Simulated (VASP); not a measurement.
Wanted: the native input for a VASP 6.6.1 run.

- Task: single point
- Functional: PBEsol
- Potentials or basis: VASP PAW PBE potentials, release 64 (Y_sv, N)
- Cutoff: 600 eV
- k mesh: 11 × 11 × 11
- Occupations: gaussian, width 0.02 eV
- Spin: no spin polarisation
- Dipole correction: no
- Further INCAR settings: ALGO = Normal; EDIFF = 1e-06; NBANDS = 15

The structure of YN lies in POSCAR:

```
YN
1.0
    0.0000000000      2.4385000000      2.4385000000
    2.4385000000      0.0000000000      2.4385000000
    2.4385000000      2.4385000000      0.0000000000
Y N
1 1
Direct
    0.0000000000      0.0000000000      0.0000000000
    0.5000000000      0.5000000000      0.5000000000
```

The input as run:

INCAR

```
SYSTEM = YN
PREC     = Accurate       ! precision mode
ENCUT    = 600            ! plane-wave cutoff, eV
EDIFF    = 1E-6           ! SCF threshold, eV
ISMEAR   = 0              ! smearing method
SIGMA    = 0.02           ! smearing width, eV
LREAL    = .False.        ! projectors in reciprocal space
LASPH    = .True.         ! aspherical terms in the spheres
NELM     = 120            ! most SCF steps
ALGO     = Normal         ! electronic algorithm
ISIF     = 2              ! what is computed and relaxed
LWAVE    = .False.        ! write WAVECAR
LCHARG   = .False.        ! write CHGCAR
GGA      = PS             ! functional
NBANDS   = 15             ! bands
GGA_COMPAT= .False.
```

KPOINTS

```
regular mesh
0
Gamma
  11 11 11
  0 0 0
```

Potentials or basis: VASP PAW PBE potentials, release 64 (Y_sv, N).

Launch:

```bash
$ cat potpaw_PBE.64/Y_sv/POTCAR potpaw_PBE.64/N/POTCAR > POTCAR
$ mpirun -np 1 vasp_std > vasp.out
```

It gave:

| Property | Result |
| --- | --- |
| Pressure | -2.3 GPa |
| Band gap on the k mesh | 0.14 eV (least direct gap 0.53 eV) |

Caveat: semilocal functionals underestimate gaps, and a narrow one can read as zero; the PAW data sets were made with another functional, which shifts forces and pressure a little; an odd mesh through Γ misses points on the zone boundary, where band edges can lie.

Wall time 50 s on 1 thread of AMD EPYC 7R43 64-Core Processor (Zen 3), on a shared host, peak memory 0.16 GiB.
